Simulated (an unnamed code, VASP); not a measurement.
Two plane-wave programs on Ca4AlTl

```
Ca Al Tl
1.0
     0.00000    4.74186    4.74186
     4.74186    0.00000    4.74186
     4.74186    4.74186    0.00000
Ca Al Tl
4 1 1
Direct
  0.87416 0.37528 0.37528
  0.37528 0.37528 0.37528
  0.37528 0.87416 0.37528
  0.37528 0.37528 0.87416
  0.75000 0.75000 0.75000
  0.00000 0.00000 0.00000
```

Alike in both runs: functional PBE; k mesh 8 × 8 × 8; occupations gaussian, width 0.1 eV; no spin polarisation.

The unnamed code relaxed the structure, and its values are those at the end. VASP's run is a single point on that final structure, the one shown.

```csv
,VASP,unnamed code
version,VASP 6.6.1,unnamed code
potentials or method,"VASP PAW PBE potentials, release 64 (Ca_sv, Al, Tl_d)","scalar-relativistic, plane waves, PAW"
plane-wave cutoff (eV),520,420
valence electrons in the cell,56,56
```

```csv
,VASP,unnamed code,unnamed code less VASP
gap on the k mesh at the Fermi level (eV),none,none,-
pressure (GPa),0.0,0.0,-0.01
rms of the force components (eV/Å),0.004,0.004,-0.0001
```

A gap of «none» marks a metal or a gap that the smearing closes. With one functional, cell and mesh, what is left measures potentials, basis and numerics.

Neither program's run includes spin-orbit coupling.

Run times:

- unnamed code: 63 s of wall time on 1 thread of an Intel Xeon Platinum 8259CL (Skylake/Cascade Lake), started by `dft run input.yaml --threads 1 --pin off --max-ram 2560MiB --backend cpu --events-out ev --progress --plain --runs-dir out`.

Each time is that of a single run on a shared host, so it is rough. The unnamed code's time covers its whole relaxation, of 4 steps. The unnamed code was a development build. These times show the scale of the cost.
